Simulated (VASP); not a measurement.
# Sb2O (P-1) in VASP: single point with PBE

Aim: the single point of Sb2O with PBE.

Everything below comes from runs of VASP 6.6.1. Logs are shortened: lines on timing, memory, paths and dates and some standing lists are left out, and cuts for length are marked.

### 1 The cell of the first run

The typed cell holds 3 atoms: a = 4.336 Å, b = 4.561 Å, c = 4.944 Å, α = 115.78°, β = 113.81°, γ = 92.73°.

The cell was generated, and may not be a known phase.

### 2 Single point, PBE

INCAR

```
  ALGO = Normal
  EDIFF = 1E-6
  ENCUT = 600
  GGA = PE
  GGA_COMPAT = False
  ISIF = 2
  ISMEAR = 0
  LASPH = True
  LCHARG = False
  LREAL = False
  LWAVE = False
  NBANDS = 15
  NELM = 120
  PREC = Accurate
  SIGMA = 0.1
```

KPOINTS

```
k-points
0
Gamma
  4 4 4
```

POSCAR

```
Sb2O
1.0
    4.3362649648      0.0000000000      0.0000000000
   -0.2174935129      4.5558947344      0.0000000000
   -1.9958228572     -2.2480053085      3.9245362331
Sb O
2 1
Direct
    0.7334883016      0.7756808257      0.5037302926
    0.2665116984      0.2243191743      0.4962697074
    0.5000000000      0.5000000000      0.0000000000
```

Potentials or basis: VASP PAW PBE potentials, release 64 (Sb, O).

Run with:

```
cat potpaw_PBE.64/Sb/POTCAR potpaw_PBE.64/O/POTCAR > POTCAR
mpirun -np 1 vasp_std > vasp.out
```

OUTCAR:

```text
EDIFF = 1E-6
   ENCUT = 600
   GGA = PE
   ISIF = 2
   ISMEAR = 0
   LASPH = True
   LREAL = False
   NELM = 120
   PREC = Accurate

 ion  position               nearest neighbor table
   1  0.733  0.776  0.504-   3 1.98   2 2.95   2 3.04   2 3.13   2 3.49
   2  0.267  0.224  0.496-   3 1.98   1 2.95   1 3.04   1 3.13   1 3.49
   3  0.500  0.500  0.000-   1 1.98   2 1.98

  LATTYP: Found a triclinic cell.
 ALAT       =     6.4414977377
 B/A-ratio  =     1.6224609465
 C/A-ratio  =     1.4136658499
 COS(alpha) =     0.0128649495
 COS(beta)  =     0.3655230263
 COS(gamma) =     0.9267947407

  Lattice vectors:

 A1 = (   4.5537584777,  -4.5558947344,   0.0000000000)
 A2 = (   6.8942005853,  -6.8039000429,   3.9245362331)
 A3 = (   0.0903677754,  -4.6157788518,  -7.8490724662)

Analysis of symmetry for initial positions (statically):
=====================================================================
 Subroutine PRICEL returns:
 Original cell was already a primitive cell.

 Routine SETGRP: Setting up the symmetry group for a
 triclinic supercell.

 Subroutine GETGRP returns: Found  2 space group operations
 (whereof  2 operations were pure point group operations)
 out of a pool of  2 trial point group operations.

The static configuration has the point symmetry S_2 .

Analysis of symmetry for dynamics (positions and initial velocities):
=====================================================================
 Subroutine PRICEL returns:
 Original cell was already a primitive cell.

 Routine SETGRP: Setting up the symmetry group for a
 triclinic supercell.

 Subroutine GETGRP returns: Found  2 space group operations
 (whereof  2 operations were pure point group operations)
 out of a pool of  2 trial point group operations.

The dynamic configuration has the point symmetry S_2 .

 Subroutine INISYM returns: Found  2 space group operations
 (whereof  2 operations are pure point group operations),
 and found     1 'primitive' translations

----------------------------------------------------------------------------------------

                                     Primitive cell

  volume of cell :      77.5314

  direct lattice vectors                    reciprocal lattice vectors
     4.336264965  0.000000000  0.000000000     0.230613214  0.011009227  0.123584519
    -0.217493513  4.555894734  0.000000000     0.000000000  0.219495853  0.125728956
    -1.995822857 -2.248005308  3.924536233     0.000000000  0.000000000  0.254807177

  length of vectors
     4.336264965  4.561083233  4.943563633     0.261871707  0.252954936  0.254807177

  position of ions in fractional coordinates (direct lattice)
     0.733488302  0.775680826  0.503730293
     0.266511698  0.224319174  0.496269707
     0.500000000  0.500000000  0.000000000

  ion indices of the primitive-cell ions
   primitive index   ion index
                 1           1
                 2           2
                 3           3

----------------------------------------------------------------------------------------

 KPOINTS: k-points

Automatic generation of k-mesh.
 Grid dimensions read from file:
 generate k-points for:    4    4    4

 Generating k-lattice:

  Cartesian coordinates                     Fractional coordinates (reciprocal lattice)
     0.057653303  0.002752307  0.030896130     0.250000000  0.000000000 -0.000000000
     0.000000000  0.054873963  0.031432239     0.000000000  0.250000000  0.000000000
     0.000000000  0.000000000  0.063701794     0.000000000  0.000000000  0.250000000

  Length of vectors
     0.065467927  0.063238734  0.063701794

  Shift w.r.t. Gamma in fractional coordinates (k-lattice)
     0.000000000  0.000000000  0.000000000

 Subroutine IBZKPT returns following result:
 ===========================================

 Found     36 irreducible k-points:

 Following reciprocal coordinates:
            Coordinates               Weight
  0.000000  0.000000  0.000000      1.000000
  0.250000 -0.000000  0.000000      2.000000
  0.500000 -0.000000  0.000000      1.000000
  0.000000  0.250000  0.000000      2.000000
  0.250000  0.250000  0.000000      2.000000
  0.500000  0.250000  0.000000      2.000000
[... 16 lines left out ...]
  0.000000 -0.250000  0.250000      2.000000
  0.250000 -0.250000  0.250000      2.000000
 [... further k-points ...]
   k-points           NKPTS =     36   k-points in BZ     NKDIM =     36   number of bands    NBANDS=     15
   number of dos      NEDOS =    301   number of ions     NIONS =      3
   total plane-waves  NPLWV =  51840
   dimension x,y,z NGX =    36 NGY =   36 NGZ =   40
   dimension x,y,z NGXF=    72 NGYF=   72 NGZF=   80
   ions per type =               2   1
   NGX,Y,Z   is equivalent  to a cutoff of  13.80, 13.12, 13.45 a.u.
   NGXF,Y,Z  is equivalent  to a cutoff of  27.60, 26.24, 26.90 a.u.
 SYSTEM =  unknown system
   PREC   = accura    normal or accurate (medium, high low for compatibility)
   ISTART =      0    job   : 0-new  1-cont  2-samecut
   ICHARG =      2    charge: 1-file 2-atom 10-const
   ISPIN  =      1    spin polarized calculation?
   LNONCOLLINEAR =      F non collinear calculations
   LSORBIT =      F    spin-orbit coupling
   LASPH  =      T    aspherical Exc in radial PAW
   ENCUT  =  600.0 eV  44.10 Ry    6.64 a.u.   8.66  9.11  9.87*2*pi/ulx,y,z
   NELM   =    120;   NELMIN=  2; NELMDL= -5     # of ELM steps
   EDIFF  = 0.1E-05   stopping-criterion for ELM
   LREAL  =      F    real-space projection
   EDIFFG = 0.1E-04   stopping-criterion for IOM
   NSW    =      0    number of steps for IOM
   IBRION =     -1    ionic relax: 0-MD 1-quasi-New 2-CG
   NFREE  =      0    steps in history (QN), initial steepest desc. (CG)
   ISIF   =      2    stress and relaxation
   ISYM   =      2    0-nonsym 1-usesym 2-fastsym
   POTIM  = 0.5000    time-step for ionic-motion
   TEBEG  =    0.0;   TEEND  =   0.0 temperature during run
   PSTRESS=    0.0 pullay stress
   NELECT =      16.0000    total number of electrons
   NUPDOWN=      -1.0000    fix difference up-down
   EMIN   =  10.00;   EMAX   =-10.00  energy-range for DOS
   EFERMI =   0.00;   METHOD = LEGACY
   ISMEAR =     0;   SIGMA  =   0.10  broadening in eV -4-tet -1-fermi 0-gaus
   EFERMI_NEDOS =   21; number of points for ismear=-14 and -15
   IALGO  =     38    algorithm
   IMIX   =      4    mixing-type and parameters
     AMIX     =   0.40;   BMIX     =  1.00
     AMIX_MAG =   1.60;   BMIX_MAG =  1.00
  volume/ion in A,a.u.               =      25.84       174.40
  Fermi-wavevector in a.u.,A,eV,Ry     =   0.967436  1.828189 12.734132  0.935932
  Thomas-Fermi vector in A             =   2.097321
   LORBIT       =      0    0 simple, 1 ext, 2 COOP (PROOUT), +10 PAW based schemes
   GGA     = PE    functional components
   LHFCALC =     F    Hartree Fock is set to
   AEXX    =    0.0000 exact exchange contribution
   IVDW    =     0    specifies the selected vdW correction
   LEPSILON=     F    determine dielectric tensor
   LRPA    =     F    only Hartree local field effects (RPA)
 non-spin polarized calculation
 Gauss-broadening in eV      SIGMA  =   0.10
  energy-cutoff  :      600.00
  volume of cell :       77.53
 maximum number of plane-waves:      2608
 NGX is ok and might be reduce to    36

 number of electron      15.9999999 magnetization

 Free energy of the ion-electron system (eV)
  ---------------------------------------------------
  ext. energy  EPLUGINS =         0.00000000
  ---------------------------------------------------
  free energy    TOTEN  =       -14.47010777 eV

  energy without entropy =      -14.46484510  energy(sigma->0) =      -14.46747643

 E-fermi :   5.1033     XC(G=0):  -8.9480

 val. band max:        5.0863970939   @ k =   0.5000  -0.0000   0.0000
 cond. band min:       5.1314315338   @ k =   0.0000   0.5000   0.0000
 fundamental gap:      0.0450344399
 Fermi energy:         5.1032747021

 k-point     1 :       0.0000    0.0000    0.0000
  band No.  band energies     occupation
      1     -13.6644      2.00000
      2      -5.0455      2.00000
      3      -3.4763      2.00000
      4       1.6885      2.00000
      5       1.9632      2.00000
      6       2.0513      2.00000
      7       2.5662      2.00000
      8       3.1922      2.00000
      9       7.1287      0.00000
     10       8.4629      0.00000
     11       8.9429      0.00000
     12       9.7918      0.00000
     13      10.4913      0.00000
     14      11.9922      0.00000
     15      12.5588      0.00000

 k-point     2 :       0.2500   -0.0000    0.0000
  band No.  band energies     occupation
      1     -13.6203      2.00000
      2      -5.0598      2.00000
      3      -3.4182      2.00000
      4       0.3802      2.00000
      5       1.7345      2.00000
      6       2.1157      2.00000
      7       3.2941      2.00000
      8       3.9362      2.00000
      9       6.9540      0.00000
     10       7.7357      0.00000
     11       8.5166      0.00000
     12       9.1690      0.00000
     13      10.7168      0.00000
     14      12.1089      0.00000
     15      13.4049      0.00000
[... 365 lines left out ...]
      3      -3.5869      2.00000
      4       0.2684      2.00000
      5       1.8258      2.00000
      6       2.1580      2.00000
      7       3.6103      2.00000
      8       4.0705      2.00000
      9       6.9757      0.00000
     10       7.8699      0.00000
     11       8.6051      0.00000
     12       9.2859      0.00000
     13      10.3723      0.00000
     14      12.0568      0.00000
     15      13.7882      0.00000

 k-point    24 :       0.2500   -0.2500    0.2500
  band No.  band energies     occupation
      1     -13.5814      2.00000
      2      -5.2784      2.00000
      3      -2.8069      2.00000
      4      -0.0006      2.00000
      5       0.4818      2.00000
      6       1.9796      2.00000
      7       3.3294      2.00000
      8       4.2547      2.00000
      9       6.5679      0.00000
     10       8.4583      0.00000
     11       9.4193      0.00000
     12      10.1180      0.00000
     13      11.0333      0.00000
     14      12.4793      0.00000
     15      12.9584      0.00000

 [... further k-points ...]

------------------------ aborting loop because EDIFF is reached ----------------------------------------

  FORCE on cell =-STRESS in cart. coord.  units (eV):
  Direction    XX          YY          ZZ          XY          YZ          ZX
  --------------------------------------------------------------------------------------
  -------------------------------------------------------------------------------------
  Total        0.2110624     -0.1575188      0.3557309     -0.0130455      0.0843875     -0.1017670
  in kB        4.3615783     -3.2551052      7.3511332     -0.2695836      1.7438569     -2.1030030
  external PRESSURE =       2.8192021 kB  Pullay stress =       0.0000000 kB

 VOLUME and BASIS-vectors are now :
 -----------------------------------------------------------------------------
  energy-cutoff  :      600.00
  volume of cell :       77.53
      direct lattice vectors                 reciprocal lattice vectors
     4.336264965  0.000000000  0.000000000     0.230613214  0.011009227  0.123584519
    -0.217493513  4.555894734  0.000000000     0.000000000  0.219495853  0.125728956
    -1.995822857 -2.248005308  3.924536233     0.000000000  0.000000000  0.254807177

 POSITION                                       TOTAL-FORCE (eV/Angst)
 -----------------------------------------------------------------------------------
      2.00654      2.40153      1.97691         0.006437      0.093595      0.062499
      0.11641     -0.09364      1.94763        -0.006437     -0.093595     -0.062499
      2.05939      2.27795      0.00000         0.000000      0.000000      0.000000
 -----------------------------------------------------------------------------------
    total drift:                                0.000000      0.000000      0.000000

  FREE ENERGIE OF THE ION-ELECTRON SYSTEM (eV)
  ---------------------------------------------------
  free  energy   TOTEN  =       -14.4701077723 eV

  energy  without entropy=      -14.4648450955  energy(sigma->0) =      -14.46747643
```

Run time: 55 s. Hardware: 1 thread of Intel Xeon 8481C, shared host; peak memory 0.24 GiB.

What came out:

```
Free energy            : -14.4701 eV
Pressure               : 0.3 GPa
Largest force          : 0.113 eV/Å
Band gap on the k mesh : zero (bands 8 and 9 overlap by 0.73 eV)
```

Forces in eV/Å, atoms in the order of the input:
```
Sb   0.006  0.094  0.062
Sb  -0.006 -0.094 -0.062
O    0.000  0.000  0.000
```

Stress tensor (GPa, compression positive):
```
 0.44 -0.03 -0.21
-0.03 -0.33  0.17
-0.21  0.17  0.74
```

Caveat: the k points lie up to 0.41 Å⁻¹ apart, too coarse for converged energies and pressures of a metal; spin-orbit coupling is left out, which moves the levels of the heavy elements.

The gap in the log of VASP goes by the Fermi energy; the results here count the filled bands.